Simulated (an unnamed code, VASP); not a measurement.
## One calculation of HC12, two programs

```xyz
26
Lattice="4.8893 0.0000 0.0000 -2.4446 6.7739 0.0000 0.0000 0.0000 22.7684" Properties=species:S:1:pos:R:3 pbc="T T T"
C     1.2223    2.0604    4.0000
C     0.0000    5.4473    4.0000
C     3.6669    2.0604    4.0000
C     2.4446    5.4473    4.0000
C     0.0000    2.2089    4.6899
C    -1.2223    5.5958    4.6899
C     2.4446    2.2089    4.6899
C     1.2223    5.5958    4.6899
C     0.0000    2.5015    6.0706
C    -1.2223    5.8884    6.0706
C     2.4446    2.5015    6.0706
C     1.2223    5.8884    6.0706
C     1.2223    2.6576    6.7406
C     0.0000    6.0446    6.7406
C     3.6669    2.6576    6.7406
C     2.4446    6.0446    6.7406
C     1.2223    3.0017    8.1764
C     0.0000    6.3887    8.1764
C     3.6669    3.0017    8.1764
C     2.4446    6.3887    8.1764
C     0.0000    3.1526    8.7684
C    -1.2223    6.5396    8.7684
C     2.4446    3.1526    8.7684
C     1.2223    6.5396    8.7684
H    -0.8430    5.4884    9.8584
H    -1.6017    7.5907    9.8584
```

Alike in both runs: task single point; functional LDA; k mesh 6 × 4 × 1; occupations gaussian, width 0.05 eV; no spin polarisation.

|  | VASP | unnamed code |
| --- | --- | --- |
| version | VASP 6.6.1 | unnamed code |
| potentials or method | VASP PAW LDA potentials, release 64 (C, H), cutoff 520 eV | scalar-relativistic, plane waves, PAW |
| valence electrons in the cell | 98 | 98 |

```tsv
	VASP	unnamed code	unnamed code less VASP
gap on the k mesh at the Fermi level (eV)	0.01	0.01	0.000
least direct gap on the mesh (eV)	0.04	0.04	0.000
rms of the force components (eV/Å)	1.558	1.562	+0.0040
```

LDA's correlation is that of Perdew and Zunger in VASP and of Perdew and Wang (1992) in the unnamed code. Atom by atom the forces differ by 0.022 eV/Å (rms over components).

How long it took:

|  | VASP | unnamed code |
| --- | --- | --- |
| wall time | not given | 78 s |
| run on | 1 core | 2 threads |
| processor | Intel Xeon 6975P-C (Granite Rapids) | Arm Neoverse N1 |
| launch command | `mpirun -np 1 vasp_std > vasp.out` | `dft run input.yaml --threads 2 --pin off --max-ram 6144MiB --backend cpu --events-out ev --progress --plain --runs-dir out` |

Each run was timed once on a shared host, so it is rough. A time includes anything else that the run computed. The unnamed code was a development build.
